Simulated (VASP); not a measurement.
# HfZrAu (I4mm) in VASP: single point with PBE

Aim: the single point of HfZrAu with PBE.

Everything below comes from runs of VASP 6.6.1. Logs are shortened: lines on timing, memory, paths and dates and some standing lists are left out, and cuts for length are marked.

### Step 1. The cell of the first run

Symmetry: I4mm, No. 107, tetragonal system. Conventional cell: a = 3.282 Å, b = 3.282 Å, c = 11.698 Å, α = 90.00°, β = 90.00°, γ = 90.00°. Within 4.0 Å of Zr (site symmetry 4mm) lie 5 Au at 3.05 to 3.87 Å and 5 Hf at 3.11 to 3.78 Å and 4 Zr at 3.28 Å. Hf (site symmetry 4mm) has 5 Au at 2.93 to 4.05 Å and 5 Zr at 3.11 to 3.78 Å and 4 Hf at 3.28 Å within 4.1 Å. Au (site symmetry 4mm) has 5 Hf at 2.93 to 4.05 Å and 5 Zr at 3.05 to 3.87 Å and 4 Au at 3.28 Å within 4.1 Å.

### Step 2. Single point, PBE

The input, INCAR:

```
SYSTEM = HfZrAu
ALGO = Fast
EDIFF = 1E-6
ENCUT = 520
GGA = PE
ISIF = 2
ISMEAR = 0
LASPH = .TRUE.
LCHARG = .FALSE.
LREAL = .FALSE.
LWAVE = .FALSE.
NBANDS = 24
NELM = 80
PREC = Accurate
SIGMA = 0.1
```

The input, KPOINTS:

```
k-points
0
G
  18 18 18
  0 0 0
```

The input, POSCAR:

```
HfZrAu
1.0
   -1.6409188929      1.6409188929      5.8491496024
    1.6409188929     -1.6409188929      5.8491496024
    1.6409188929      1.6409188929     -5.8491496024
Zr Hf Au
1 1 1
Direct
    0.3359635201      0.3359635201      0.0000000000
    0.6587919846      0.6587919846      0.0000000000
    0.0052444953      0.0052444953      0.0000000000
```

Potentials or basis: VASP PAW PBE potentials, release 64 (Zr_sv, Hf_pv, Au).

Command:

```sh
> cat potpaw_PBE.64/Zr_sv/POTCAR potpaw_PBE.64/Hf_pv/POTCAR potpaw_PBE.64/Au/POTCAR > POTCAR
> mpirun -np 1 vasp_std > vasp.out
```

OUTCAR:

```text
SYSTEM = HfZrAu
   EDIFF = 1E-6
   ENCUT = 520
   GGA = PE
   ISIF = 2
   ISMEAR = 0
   LASPH = .TRUE.
   LREAL = .FALSE.
   NELM = 80
   PREC = Accurate

 ion  position               nearest neighbor table
   1  0.336  0.336  0.000-   3 3.05   3 3.05   3 3.05   3 3.05   2 3.11   2 3.11   2 3.11   2 3.11
                             2 3.78
   2  0.659  0.659  0.000-   3 2.93   3 2.93   3 2.93   3 2.93   1 3.11   1 3.11   1 3.11   1 3.11
                             1 3.78
   3  0.005  0.005  0.000-   2 2.93   2 2.93   2 2.93   2 2.93   1 3.05   1 3.05   1 3.05   1 3.05

  LATTYP: Found a body centered tetragonal cell.
 ALAT       =     3.2818377858
 C/A-ratio  =     3.5645574121

  Lattice vectors:

 A1 = (  -1.6409188929,   1.6409188929,   5.8491496024)
 A2 = (   1.6409188929,  -1.6409188929,   5.8491496024)
 A3 = (   1.6409188929,   1.6409188929,  -5.8491496024)

Analysis of symmetry for initial positions (statically):
=====================================================================
 Subroutine PRICEL returns:
 Original cell was already a primitive cell.

 Routine SETGRP: Setting up the symmetry group for a
 body centered tetragonal supercell.

 Subroutine GETGRP returns: Found  8 space group operations
 (whereof  8 operations were pure point group operations)
 out of a pool of 16 trial point group operations.

The static configuration has the point symmetry C_4v.

Analysis of symmetry for dynamics (positions and initial velocities):
=====================================================================
 Subroutine PRICEL returns:
 Original cell was already a primitive cell.

 Routine SETGRP: Setting up the symmetry group for a
 body centered tetragonal supercell.

 Subroutine GETGRP returns: Found  8 space group operations
 (whereof  8 operations were pure point group operations)
 out of a pool of 16 trial point group operations.

The dynamic configuration has the point symmetry C_4v.

 Subroutine INISYM returns: Found  8 space group operations
 (whereof  8 operations are pure point group operations),
 and found     1 'primitive' translations

----------------------------------------------------------------------------------------

[... 89 lines left out ...]
   LNONCOLLINEAR =      F non collinear calculations
   LSORBIT =      F    spin-orbit coupling
   LASPH  =      T    aspherical Exc in radial PAW
   ENCUT  =  520.0 eV  38.22 Ry    6.18 a.u.  11.70 11.70 11.70*2*pi/ulx,y,z
   NELM   =     80;   NELMIN=  2; NELMDL= -5     # of ELM steps
   EDIFF  = 0.1E-05   stopping-criterion for ELM
   LREAL  =      F    real-space projection
   EDIFFG = 0.1E-04   stopping-criterion for IOM
   NSW    =      0    number of steps for IOM
   IBRION =     -1    ionic relax: 0-MD 1-quasi-New 2-CG
   NFREE  =      0    steps in history (QN), initial steepest desc. (CG)
   ISIF   =      2    stress and relaxation
   ISYM   =      2    0-nonsym 1-usesym 2-fastsym
   POTIM  = 0.5000    time-step for ionic-motion
   TEBEG  =    0.0;   TEEND  =   0.0 temperature during run
   PSTRESS=    0.0 pullay stress
   NELECT =      33.0000    total number of electrons
   NUPDOWN=      -1.0000    fix difference up-down
   EMIN   =  10.00;   EMAX   =-10.00  energy-range for DOS
   EFERMI =   0.00;   METHOD = LEGACY
   ISMEAR =     0;   SIGMA  =   0.10  broadening in eV -4-tet -1-fermi 0-gaus
   EFERMI_NEDOS =   21; number of points for ismear=-14 and -15
   IALGO  =     68    algorithm
   IMIX   =      4    mixing-type and parameters
     AMIX     =   0.40;   BMIX     =  1.00
     AMIX_MAG =   1.60;   BMIX_MAG =  1.00
  volume/ion in A,a.u.               =      21.00       141.71
  Fermi-wavevector in a.u.,A,eV,Ry     =   1.319686  2.493844 23.695501  1.741570
  Thomas-Fermi vector in A             =   2.449566
   LORBIT       =      0    0 simple, 1 ext, 2 COOP (PROOUT), +10 PAW based schemes
   GGA     = PE    functional components
   LHFCALC =     F    Hartree Fock is set to
   AEXX    =    0.0000 exact exchange contribution
   IVDW    =     0    specifies the selected vdW correction
   LEPSILON=     F    determine dielectric tensor
   LRPA    =     F    only Hartree local field effects (RPA)
 non-spin polarized calculation
 RMM-DIIS sequential band-by-band and
 Gauss-broadening in eV      SIGMA  =   0.10
  energy-cutoff  :      520.00
  volume of cell :       63.00
 maximum number of plane-waves:      1724
   NGX = 23   NGY = 23   NGZ = 23

 number of electron      32.9999999 magnetization

 Free energy of the ion-electron system (eV)
  ---------------------------------------------------
  ext. energy  EPLUGINS =         0.00000000
  ---------------------------------------------------
  free energy    TOTEN  =       -23.00454892 eV

  energy without entropy =      -22.99882618  energy(sigma->0) =      -23.00168755

 E-fermi :   7.8094     XC(G=0): -11.5803

 val. band max:        7.8074203249   @ k =   0.3333   0.2778   0.1667
 cond. band min:       7.8189705987   @ k =  -0.2222   0.5000   0.1667
 fundamental gap:      0.0115502738
 Fermi energy:         7.8094461885

 k-point     1 :       0.0000    0.0000    0.0000
  band No.  band energies     occupation
      1     -41.1372      2.00000
      2     -23.1126      2.00000
      3     -22.9351      2.00000
      4     -22.9351      2.00000
      5     -19.1778      2.00000
      6     -18.9503      2.00000
[... 637 lines left out ...]
     23      11.9694      0.00000
     24      12.4280      0.00000

 [... further k-points ...]

------------------------ aborting loop because EDIFF is reached ----------------------------------------

  FORCE on cell =-STRESS in cart. coord.  units (eV):
  Direction    XX          YY          ZZ          XY          YZ          ZX
  --------------------------------------------------------------------------------------
  -------------------------------------------------------------------------------------
  Total       -0.1645516     -0.1645516     -0.1815021      0.0000000      0.0000000      0.0000000
  in kB       -4.1849068     -4.1849068     -4.6159957      0.0000000      0.0000000      0.0000000
  external PRESSURE =      -4.3286031 kB  Pullay stress =       0.0000000 kB

 VOLUME and BASIS-vectors are now :
 -----------------------------------------------------------------------------
  energy-cutoff  :      520.00
  volume of cell :       63.00
      direct lattice vectors                 reciprocal lattice vectors
    -1.640918893  1.640918893  5.849149602     0.000000000  0.304707321  0.085482512
     1.640918893 -1.640918893  5.849149602     0.304707321  0.000000000  0.085482512
     1.640918893  1.640918893 -5.849149602     0.304707321  0.304707321  0.000000000

 POSITION                                       TOTAL-FORCE (eV/Angst)
 -----------------------------------------------------------------------------------
      0.00000      0.00000      3.93020         0.000000      0.000000     -0.014350
      0.00000      0.00000      7.70675        -0.000000     -0.000000     -0.034748
      0.00000      0.00000      0.06135         0.000000      0.000000      0.049097
 -----------------------------------------------------------------------------------
    total drift:                                0.000000      0.000000     -0.000926

  FREE ENERGIE OF THE ION-ELECTRON SYSTEM (eV)
  ---------------------------------------------------
  free  energy   TOTEN  =       -23.0045489170 eV

  energy  without entropy=      -22.9988261849  energy(sigma->0) =      -23.00168755
```

stdout:

```text
POSCAR found type information on POSCAR ZrHfAu
 POSCAR found :  3 types and       3 ions
 scaLAPACK will be used
 LDA part: xc-table for (Slater+PW92), standard interpolation
 POSCAR, INCAR and KPOINTS ok, starting setup
 FFT: planning ... GRIDC
 FFT: planning ... GRID_SOFT
 FFT: planning ... GRID
 WAVECAR not read
 entering main loop
WARNING in EDDRMM: call to ZHEGV failed, returncode =   6  3     13
WARNING in EDDRMM: call to ZHEGV failed, returncode =   6  3      7
WARNING in EDDRMM: call to ZHEGV failed, returncode =   8  4     12
WARNING in EDDRMM: call to ZHEGV failed, returncode =   6  3      9
WARNING in EDDRMM: call to ZHEGV failed, returncode =   8  4      8
WARNING in EDDRMM: call to ZHEGV failed, returncode =   6  3      9
WARNING in EDDRMM: call to ZHEGV failed, returncode =   6  3     15
WARNING in EDDRMM: call to ZHEGV failed, returncode =   6  3     15
WARNING in EDDRMM: call to ZHEGV failed, returncode =   6  3     19
WARNING in EDDRMM: call to ZHEGV failed, returncode =   8  4     20
WARNING in EDDRMM: call to ZHEGV failed, returncode =   8  4     18
WARNING in EDDRMM: call to ZHEGV failed, returncode =   6  3     21
WARNING in EDDRMM: call to ZHEGV failed, returncode =   6  3     14
WARNING in EDDRMM: call to ZHEGV failed, returncode =   6  3      9
WARNING in EDDRMM: call to ZHEGV failed, returncode =   8  4     18
WARNING in EDDRMM: call to ZHEGV failed, returncode =   6  3      9
WARNING in EDDRMM: call to ZHEGV failed, returncode =   8  4      6
WARNING in EDDRMM: call to ZHEGV failed, returncode =   8  4      5
WARNING in EDDRMM: call to ZHEGV failed, returncode =   8  4      6
WARNING in EDDRMM: call to ZHEGV failed, returncode =   8  4      8
WARNING in EDDRMM: call to ZHEGV failed, returncode =   8  4     22
```

It took 28 min on 1 thread of Intel Xeon 6975P-C (Granite Rapids), shared host; peak memory 0.99 GiB.

What came out:

```yaml
Free_energy: -23.0045 eV
Pressure: -0.4 GPa
Largest_force: 0.049 eV/Å
Band_gap_on_the_k_mesh: zero (an odd number of electrons rules out a gap without spin polarisation)
```

Forces on the atoms (eV/Å):
```
Zr   0.000  0.000 -0.014
Hf   0.000  0.000 -0.035
Au   0.000  0.000  0.049
```

Levels at points of the mesh, in eV from the Fermi level:
| k point | band 14 | band 15 | band 16 | band 17 | band 18 | band 19 |
| --- | --- | --- | --- | --- | --- | --- |
| (0.00, 0.00, 0.00) | -3.39 | -1.82 | -1.13 | 0.78 | 1.82 | 1.82 |
| (0.50, 0.00, 0.00) | -2.65 | -1.44 | -0.87 | 0.20 | 0.59 | 0.93 |
| (0.50, 0.50, 0.00) | -2.07 | -2.07 | -1.03 | -0.71 | 1.14 | 1.92 |
| (0.50, 0.50, 0.50) | -4.21 | -1.39 | -0.67 | 0.25 | 1.08 | 1.08 |

Caveat: spin-orbit coupling is left out, which moves the levels of the heavy elements.
